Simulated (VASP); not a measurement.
Cr: single point with PBE

Crystal: Cr.

```
Cr
1.0
    -1.42401    1.42401    1.42401
     1.42401   -1.42401    1.42401
     1.42401    1.42401   -1.42401
Cr
1
Direct
  0.00000 0.00000 0.00000
```

```
Program             : VASP 6.6.1
Task                : single point
Functional          : PBE
Potentials or basis : VASP PAW PBE potentials, release 64 (Cr_pv)
Cutoff              : 500 eV
k mesh              : 15 × 15 × 15
Occupations         : fermi-dirac, width 0.05 eV
Spin                : non-collinear spin, typed start, spin-orbit coupling
Starting moments    : [[0.0, 0.0, 1.5]] μB
```

| Item | Value |
| --- | --- |
| Pressure | -0.7 GPa |
| Net moment | 0.00 μB per cell |
| Valence electrons inside the program's atomic spheres | Cr 11.06 |

Moments on the atoms (μB; x, y, z):
```
Cr  0.00 0.00 0.00
```

It took 3.3 min on 1 thread of Intel Xeon 8481C, with other jobs on the host, peak memory 0.27 GiB.
